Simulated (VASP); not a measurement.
# Br (Fm-3m) in VASP: notebook

Runs on Br. Level: PBE. Tasks: single point.

Everything below comes from runs of VASP 6.6.1. Logs are shortened: lines on timing, memory, paths and dates and some standing lists are left out, and cuts for length are marked.

## Step 1: The cell of the first run

The structure is cubic, space group Fm-3m (No. 225). Conventional cell: a = 4.723 Å, b = 4.723 Å, c = 4.723 Å, α = 90.00°, β = 90.00°, γ = 90.00°. Br (site symmetry m-3m) has 12 Br at 3.34 Å within 4.4 Å.

## Step 2: Single point, PBE

Contents of INCAR:

```
SYSTEM = Br
PREC     = Accurate       ! precision mode
ENCUT    = 520            ! plane-wave cutoff, eV
EDIFF    = 1E-6           ! SCF threshold, eV
ISMEAR   = -1             ! smearing method
SIGMA    = 0.03           ! smearing width, eV
LREAL    = .False.        ! projectors in reciprocal space
LASPH    = .True.         ! aspherical terms in the spheres
NELM     = 100            ! most SCF steps
ALGO     = Normal         ! electronic algorithm
ISIF     = 2              ! what is computed and relaxed
LWAVE    = .False.        ! write WAVECAR
LCHARG   = .False.        ! write CHGCAR
GGA      = PE             ! functional
NBANDS   = 10             ! bands
```

Contents of KPOINTS:

```
Automatic mesh
0
Gamma
  16 16 16
  0 0 0
```

Contents of POSCAR:

```
Br
1.0
    0.0000000000      2.3616608179      2.3616608179
    2.3616608179      0.0000000000      2.3616608179
    2.3616608179      2.3616608179      0.0000000000
Br
1
Direct
    0.0000000000      0.0000000000      0.0000000000
```

Potentials or basis: VASP PAW PBE potentials, release 64 (Br).

The run is started by

```console
$ cat potpaw_PBE.64/Br/POTCAR > POTCAR
$ mpirun -np 1 vasp_std > vasp.out
```

OUTCAR:

```text
SYSTEM = Br
   PREC = Accurate
   ENCUT = 520
   EDIFF = 1E-6
   ISMEAR = -1
   LREAL = .False.
   LASPH = .True.
   NELM = 100
   ISIF = 2
   GGA = PE

 ion  position               nearest neighbor table
   1  0.000  0.000  0.000-

  LATTYP: Found a face centered cubic cell.
 ALAT       =     4.7233216358

  Lattice vectors:

 A1 = (   0.0000000000,   2.3616608179,   2.3616608179)
 A2 = (   2.3616608179,   0.0000000000,   2.3616608179)
 A3 = (   2.3616608179,   2.3616608179,   0.0000000000)

Analysis of symmetry for initial positions (statically):
=====================================================================
 Subroutine PRICEL returns:
 Original cell was already a primitive cell.

 Routine SETGRP: Setting up the symmetry group for a
 face centered cubic supercell.

 Subroutine GETGRP returns: Found 48 space group operations
 (whereof 48 operations were pure point group operations)
 out of a pool of 48 trial point group operations.

The static configuration has the point symmetry O_h .

Analysis of symmetry for dynamics (positions and initial velocities):
=====================================================================
 Subroutine PRICEL returns:
 Original cell was already a primitive cell.

 Routine SETGRP: Setting up the symmetry group for a
 face centered cubic supercell.

 Subroutine GETGRP returns: Found 48 space group operations
 (whereof 48 operations were pure point group operations)
 out of a pool of 48 trial point group operations.

The dynamic configuration has the point symmetry O_h .

 Subroutine INISYM returns: Found 48 space group operations
 (whereof 48 operations are pure point group operations),
 and found     1 'primitive' translations

----------------------------------------------------------------------------------------

                                     Primitive cell

  volume of cell :      26.3441

  direct lattice vectors                    reciprocal lattice vectors
     0.000000000  2.361660818  2.361660818    -0.211715415  0.211715415  0.211715415
     2.361660818  0.000000000  2.361660818     0.211715415 -0.211715415  0.211715415
     2.361660818  2.361660818  0.000000000     0.211715415  0.211715415 -0.211715415

  length of vectors
     3.339892758  3.339892758  3.339892758     0.366701855  0.366701855  0.366701855

  position of ions in fractional coordinates (direct lattice)
     0.000000000  0.000000000  0.000000000

  ion indices of the primitive-cell ions
   primitive index   ion index
                 1           1

----------------------------------------------------------------------------------------

 KPOINTS: Automatic mesh

Automatic generation of k-mesh.
 Grid dimensions read from file:
 generate k-points for:   16   16   16

 Generating k-lattice:

  Cartesian coordinates                     Fractional coordinates (reciprocal lattice)
    -0.013232213  0.013232213  0.013232213     0.062500000  0.000000000  0.000000000
     0.013232213 -0.013232213  0.013232213     0.000000000  0.062500000  0.000000000
     0.013232213  0.013232213 -0.013232213     0.000000000  0.000000000  0.062500000

  Length of vectors
     0.022918866  0.022918866  0.022918866

  Shift w.r.t. Gamma in fractional coordinates (k-lattice)
     0.000000000  0.000000000  0.000000000

 Subroutine IBZKPT returns following result:
 ===========================================

 Found    145 irreducible k-points:

 Following reciprocal coordinates:
            Coordinates               Weight
  0.000000  0.000000  0.000000      1.000000
  0.062500  0.000000  0.000000      8.000000
  0.125000  0.000000  0.000000      8.000000
  0.187500  0.000000  0.000000      8.000000
  0.250000  0.000000  0.000000      8.000000
  0.312500  0.000000  0.000000      8.000000
[... 16 lines left out ...]
 -0.125000  0.062500  0.000000     24.000000
 -0.062500  0.062500  0.000000     12.000000
 [... further k-points ...]
   k-points           NKPTS =    145   k-points in BZ     NKDIM =    145   number of bands    NBANDS=     10
   number of dos      NEDOS =    301   number of ions     NIONS =      1
   total plane-waves  NPLWV =  21952
   dimension x,y,z NGX =    28 NGY =   28 NGZ =   28
   dimension x,y,z NGXF=    56 NGYF=   56 NGZF=   56
   ions per type =               1
   NGX,Y,Z   is equivalent  to a cutoff of  13.94, 13.94, 13.94 a.u.
   NGXF,Y,Z  is equivalent  to a cutoff of  27.87, 27.87, 27.87 a.u.
 SYSTEM =  Br
   PREC   = accura    normal or accurate (medium, high low for compatibility)
   ISTART =      0    job   : 0-new  1-cont  2-samecut
   ICHARG =      2    charge: 1-file 2-atom 10-const
   ISPIN  =      1    spin polarized calculation?
   LNONCOLLINEAR =      F non collinear calculations
   LSORBIT =      F    spin-orbit coupling
   LASPH  =      T    aspherical Exc in radial PAW
   ENCUT  =  520.0 eV  38.22 Ry    6.18 a.u.   6.21  6.21  6.21*2*pi/ulx,y,z
   NELM   =    100;   NELMIN=  2; NELMDL= -5     # of ELM steps
   EDIFF  = 0.1E-05   stopping-criterion for ELM
   LREAL  =      F    real-space projection
   EDIFFG = 0.1E-04   stopping-criterion for IOM
   NSW    =      0    number of steps for IOM
   IBRION =     -1    ionic relax: 0-MD 1-quasi-New 2-CG
   NFREE  =      0    steps in history (QN), initial steepest desc. (CG)
   ISIF   =      2    stress and relaxation
   ISYM   =      2    0-nonsym 1-usesym 2-fastsym
   POTIM  = 0.5000    time-step for ionic-motion
   TEBEG  =    0.0;   TEEND  =   0.0 temperature during run
   PSTRESS=    0.0 pullay stress
   NELECT =       7.0000    total number of electrons
   NUPDOWN=      -1.0000    fix difference up-down
   EMIN   =  10.00;   EMAX   =-10.00  energy-range for DOS
   EFERMI =   0.00;   METHOD = LEGACY
   ISMEAR =    -1;   SIGMA  =   0.03  broadening in eV -4-tet -1-fermi 0-gaus
   EFERMI_NEDOS =   21; number of points for ismear=-14 and -15
   IALGO  =     38    algorithm
   IMIX   =      4    mixing-type and parameters
     AMIX     =   0.40;   BMIX     =  1.00
     AMIX_MAG =   1.60;   BMIX_MAG =  1.00
  volume/ion in A,a.u.               =      26.34       177.78
  Fermi-wavevector in a.u.,A,eV,Ry     =   1.052479  1.988896 15.071329  1.107711
  Thomas-Fermi vector in A             =   2.187563
   LORBIT       =      0    0 simple, 1 ext, 2 COOP (PROOUT), +10 PAW based schemes
   GGA     = PE    functional components
   LHFCALC =     F    Hartree Fock is set to
   AEXX    =    0.0000 exact exchange contribution
   IVDW    =     0    specifies the selected vdW correction
   LEPSILON=     F    determine dielectric tensor
   LRPA    =     F    only Hartree local field effects (RPA)
 non-spin polarized calculation
  energy-cutoff  :      520.00
  volume of cell :       26.34
 maximum number of plane-waves:       725
 NGX is ok and might be reduce to    28
   NGX = 13   NGY = 13   NGZ = 13

 number of electron       7.0000000 magnetization

 Free energy of the ion-electron system (eV)
  ---------------------------------------------------
  ext. energy  EPLUGINS =         0.00000000
  ---------------------------------------------------
  free energy    TOTEN  =        -0.98035286 eV

  energy without entropy =       -0.97467150  energy(sigma->0) =       -0.97751218

 E-fermi :   1.5369     XC(G=0):  -9.3160

 val. band max:        1.5353762869   @ k =   0.3750   0.1250   0.0000
 cond. band min:       1.5414558220   @ k =   0.5000   0.1250   0.0000
 fundamental gap:      0.0060795351
 Fermi energy:         1.5368980153

 k-point     1 :       0.0000    0.0000    0.0000
  band No.  band energies     occupation
      1     -13.7318      2.00000
      2       2.4063      0.00000
      3       2.4063      0.00000
      4       2.4063      0.00000
      5       9.5371      0.00000
      6      14.0872      0.00000
      7      14.0872      0.00000
      8      14.0872      0.00000
      9      18.2138      0.00000
     10      18.2723      0.00000

 k-point     2 :       0.0625    0.0000    0.0000
  band No.  band energies     occupation
      1     -13.6897      2.00000
      2       2.1053      0.00000
      3       2.3783      0.00000
      4       2.3783      0.00000
      5       9.8024      0.00000
      6      13.8361      0.00000
      7      14.1816      0.00000
      8      14.1816      0.00000
      9      17.9819      0.00000
     10      17.9819      0.00000

 k-point     3 :       0.1250    0.0000    0.0000
  band No.  band energies     occupation
      1     -13.5666      2.00000
      2       1.3432      1.99686
      3       2.3005      0.00000
      4       2.3005      0.00000
      5      10.3815      0.00000
      6      13.4550      0.00000
      7      14.4081      0.00000
      8      14.4081      0.00000
      9      17.4516      0.00000
     10      17.4516      0.00000

 k-point     4 :       0.1875    0.0000    0.0000
  band No.  band energies     occupation
      1     -13.3727      2.00000
      2       0.3661      2.00000
      3       2.1892      0.00000
      4       2.1892      0.00000
      5      10.7540      0.00000
      6      13.5522      0.00000
      7      14.5603      0.00000
      8      14.5603      0.00000
      9      17.2056      0.00000
     10      17.2056      0.00000
[... 222 lines left out ...]
 k-point    22 :      -0.1875    0.0625    0.0000
  band No.  band energies     occupation
      1     -13.2619      2.00000
      2      -0.0008      2.00000
      3       1.8583      0.00004
      4       2.2380      0.00000
      5      11.0078      0.00000
      6      13.4325      0.00000
      7      14.5343      0.00000
      8      14.6046      0.00000
      9      16.4652      0.00000
     10      18.1005      0.00000

 k-point    23 :      -0.1250    0.0625    0.0000
  band No.  band energies     occupation
      1     -13.4737      2.00000
      2       0.9507      2.00000
      3       2.0270      0.00000
      4       2.3362      0.00000
      5      10.7663      0.00000
      6      13.1528      0.00000
      7      14.5125      0.00000
      8      14.6520      0.00000
      9      16.6204      0.00000
     10      17.8066      0.00000

 k-point    24 :      -0.0625    0.0625    0.0000
  band No.  band energies     occupation
      1     -13.6206      2.00000
      2       1.7220      0.00417
      3       2.2115      0.00000
      4       2.3868      0.00000
      5      10.1861      0.00000
      6      13.4738      0.00000
      7      14.2760      0.00000
      8      14.4446      0.00000
      9      17.2680      0.00000
     10      17.9745      0.00000

 [... further k-points ...]
[... 5 lines left out ...]
  --------------------------------------------------------------------------------------
  -------------------------------------------------------------------------------------
  Total       -0.0023283     -0.0023283     -0.0023283      0.0000000      0.0000000     -0.0000000
  in kB       -0.1416007     -0.1416007     -0.1416007      0.0000000      0.0000000     -0.0000000
  external PRESSURE =      -0.1416007 kB  Pullay stress =       0.0000000 kB

 VOLUME and BASIS-vectors are now :
 -----------------------------------------------------------------------------
  energy-cutoff  :      520.00
  volume of cell :       26.34
      direct lattice vectors                 reciprocal lattice vectors
     0.000000000  2.361660818  2.361660818    -0.211715415  0.211715415  0.211715415
     2.361660818  0.000000000  2.361660818     0.211715415 -0.211715415  0.211715415
     2.361660818  2.361660818  0.000000000     0.211715415  0.211715415 -0.211715415

 POSITION                                       TOTAL-FORCE (eV/Angst)
 -----------------------------------------------------------------------------------
      0.00000      0.00000      0.00000         0.000000     -0.000000      0.000000
 -----------------------------------------------------------------------------------
    total drift:                                0.000000      0.000000      0.000000

  FREE ENERGIE OF THE ION-ELECTRON SYSTEM (eV)
  ---------------------------------------------------
  free  energy   TOTEN  =        -0.9803528647 eV

  energy  without entropy=       -0.9746714980  energy(sigma->0) =       -0.97751218
```

Run time: 18 s. Hardware: 1 thread of Intel Xeon Platinum 8488C (Sapphire Rapids), shared host; peak memory 0.17 GiB.

What came out:

```
Free energy : -0.9804 eV
Pressure    : 0.0 GPa
```

Caveat: an odd number of electrons without spin polarisation forces a metal; a magnetic or distorted state may lie lower.

## Step 3: Single point, PBE

Contents of INCAR:

```
PREC = Accurate ; ENCUT = 520
EDIFF = 1E-7 ; ISMEAR = -1
SIGMA = 0.03 ; LREAL = False
LASPH = True ; NELM = 80
ALGO = Normal ; ISIF = 2
LWAVE = False ; LCHARG = False
GGA = PE ; NBANDS = 10
```

Contents of KPOINTS:

```
regular mesh
0
Gamma
  16 16 16
```

POSCAR is that of step 2.

Potentials or basis: VASP PAW PBE potentials, release 64 (Br).

The run is started by

```console
$ cat potpaw_PBE.64/Br/POTCAR > POTCAR
$ mpirun -np 1 vasp_std > vasp.out
```

OUTCAR:

```text
PREC = Accurate
   ENCUT = 520
   EDIFF = 1E-7
   ISMEAR = -1
   LREAL = False
   LASPH = True
   NELM = 80
   ISIF = 2
   GGA = PE

 ion  position               nearest neighbor table
   1  0.000  0.000  0.000-

  LATTYP: Found a face centered cubic cell.
 ALAT       =     4.7233216358

  Lattice vectors:

 A1 = (   0.0000000000,   2.3616608179,   2.3616608179)
 A2 = (   2.3616608179,   0.0000000000,   2.3616608179)
 A3 = (   2.3616608179,   2.3616608179,   0.0000000000)

Analysis of symmetry for initial positions (statically):
=====================================================================
 Subroutine PRICEL returns:
 Original cell was already a primitive cell.

 Routine SETGRP: Setting up the symmetry group for a
 face centered cubic supercell.

 Subroutine GETGRP returns: Found 48 space group operations
 (whereof 48 operations were pure point group operations)
 out of a pool of 48 trial point group operations.

The static configuration has the point symmetry O_h .
[... 155 lines left out ...]
  free energy    TOTEN  =        -0.98035292 eV

  energy without entropy =       -0.97467171  energy(sigma->0) =       -0.97751231

 E-fermi :   1.5370     XC(G=0):  -9.3160

 val. band max:        1.5355055942   @ k =   0.3750   0.1250   0.0000
 cond. band min:       1.5415859492   @ k =   0.5000   0.1250   0.0000
 fundamental gap:      0.0060803550
 Fermi energy:         1.5370261844

 k-point     1 :       0.0000    0.0000    0.0000
  band No.  band energies     occupation
      1     -13.7317      2.00000
      2       2.4064      0.00000
      3       2.4064      0.00000
      4       2.4064      0.00000
      5       9.5371      0.00000
      6      14.0872      0.00000
      7      14.0872      0.00000
      8      14.0872      0.00000
      9      18.2136      0.00000
     10      18.2723      0.00000
[... 287 lines left out ...]
 k-point    24 :      -0.0625    0.0625    0.0000
  band No.  band energies     occupation
      1     -13.6205      2.00000
      2       1.7222      0.00417
      3       2.2116      0.00000
      4       2.3870      0.00000
      5      10.1861      0.00000
      6      13.4737      0.00000
      7      14.2759      0.00000
      8      14.4446      0.00000
      9      17.2680      0.00000
     10      17.9745      0.00000

 [... further k-points ...]
[... 5 lines left out ...]
  --------------------------------------------------------------------------------------
  -------------------------------------------------------------------------------------
  Total       -0.0034366     -0.0034366     -0.0034366     -0.0000000     -0.0000000      0.0000000
  in kB       -0.2090044     -0.2090044     -0.2090044     -0.0000000     -0.0000000      0.0000000
  external PRESSURE =      -0.2090044 kB  Pullay stress =       0.0000000 kB

 VOLUME and BASIS-vectors are now :
 -----------------------------------------------------------------------------
  energy-cutoff  :      520.00
  volume of cell :       26.34
      direct lattice vectors                 reciprocal lattice vectors
     0.000000000  2.361660818  2.361660818    -0.211715415  0.211715415  0.211715415
     2.361660818  0.000000000  2.361660818     0.211715415 -0.211715415  0.211715415
     2.361660818  2.361660818  0.000000000     0.211715415  0.211715415 -0.211715415

 POSITION                                       TOTAL-FORCE (eV/Angst)
 -----------------------------------------------------------------------------------
      0.00000      0.00000      0.00000         0.000000     -0.000000     -0.000000
 -----------------------------------------------------------------------------------
    total drift:                                0.000000      0.000000      0.000000

  FREE ENERGIE OF THE ION-ELECTRON SYSTEM (eV)
  ---------------------------------------------------
  free  energy   TOTEN  =        -0.9803529184 eV

  energy  without entropy=       -0.9746717084  energy(sigma->0) =       -0.97751231
```

OSZICAR:

```text
N       E                     dE             d eps       ncg     rms          rms(c)
DAV:   1     0.203338737336E+02    0.20334E+02   -0.28960E+03  2908   0.535E+02
DAV:   2    -0.166027611777E+00   -0.20500E+02   -0.20029E+02  3704   0.955E+01
DAV:   3    -0.978173315755E+00   -0.81215E+00   -0.78360E+00  3482   0.173E+01
DAV:   4    -0.980631771397E+00   -0.24585E-02   -0.24579E-02  3464   0.117E+00
DAV:   5    -0.980638234975E+00   -0.64636E-05   -0.64635E-05  3436   0.602E-02    0.346E+00
DAV:   6    -0.980154416016E+00    0.48382E-03   -0.15494E-03  3322   0.210E-01    0.212E+00
DAV:   7    -0.980381873616E+00   -0.22746E-03   -0.24064E-03  3236   0.276E-01    0.653E-02
DAV:   8    -0.980351520921E+00    0.30353E-04   -0.15462E-04  3260   0.583E-02    0.770E-03
DAV:   9    -0.980352544426E+00   -0.10235E-05   -0.27543E-06  3444   0.124E-02    0.304E-03
DAV:  10    -0.980352864554E+00   -0.32013E-06   -0.46869E-07  3338   0.476E-03    0.163E-03
DAV:  11    -0.980352918398E+00   -0.53844E-07   -0.11417E-07  3298   0.211E-03
   1 F= -.98035292E+00 E0= -.97751231E+00  d E =-.568121E-02
```

Run time: 21 s. Hardware: 1 thread of Intel Xeon Platinum 8488C (Sapphire Rapids), shared host; peak memory 0.17 GiB.

Results:

- Free energy: -0.9804 eV
- Pressure: 0.0 GPa

Caveat: an odd number of electrons without spin polarisation forces a metal; a magnetic or distorted state may lie lower.
